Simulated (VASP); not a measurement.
A run of VASP 6.6.1:

INCAR

```
SYSTEM = Co2PdO4
PREC = Accurate
ENCUT = 520
EDIFF = 1E-6
ISMEAR = -1
SIGMA = 0.05
LREAL = .False.
LASPH = .True.
NELM = 150
ALGO = Normal
ISIF = 2
LWAVE = .False.
LCHARG = .True.
ISPIN = 2
MAGMOM = 0 0 0 0 2 2 0
LORBIT = 11
LMAXMIX = 4
LDIPOL = .True.
IDIPOL = 3
DIPOL = 0.5 0.5 0.500
GGA = PE
LELF = .True.
LVHAR = .True.
LVACPOTAV = .True.
NBANDS = 39
```

Contents of KPOINTS:

```
regular mesh
0
Gamma
  11 11 1
  0 0 0
```

Contents of POSCAR:

```
Co2PdO4
1.0
    2.8449990154      0.0000000000      0.0000000000
   -1.4224995077      2.4638414211      0.0000000000
    0.0000000000      0.0000000000     22.9095160000
O Co Pd
4 2 1
Direct
    0.0000000000      0.0000000000      0.3273748778
    0.6666666667      0.3333333333      0.4124712194
    0.6666666667      0.3333333333      0.5875287806
    0.3333333333      0.6666666667      0.6726251222
    0.3333333333      0.6666666667      0.3699230486
    0.0000000000      0.0000000000      0.6300769514
    0.6666666667      0.3333333333      0.5000000000
```

Potentials or basis: VASP PAW PBE potentials, release 64 (O, Co, Pd).

The run is started by

```console
$ cat potpaw_PBE.64/O/POTCAR potpaw_PBE.64/Co/POTCAR potpaw_PBE.64/Pd/POTCAR > POTCAR
$ mpirun -np 1 vasp_std > vasp.out
```

Hardware: 1 thread of Intel(R) Xeon(R) Platinum 8259CL CPU @ 2.50GHz (Skylake/Cascade Lake), with other jobs on the host.

Question: Estimate the wall time of this run.

Answer: It took 12 min on 1 thread of Intel(R) Xeon(R) Platinum 8259CL CPU @ 2.50GHz (Skylake/Cascade Lake), with other jobs on the host, peak memory 0.47 GiB. Counts: scf iterations 33, k points 16.
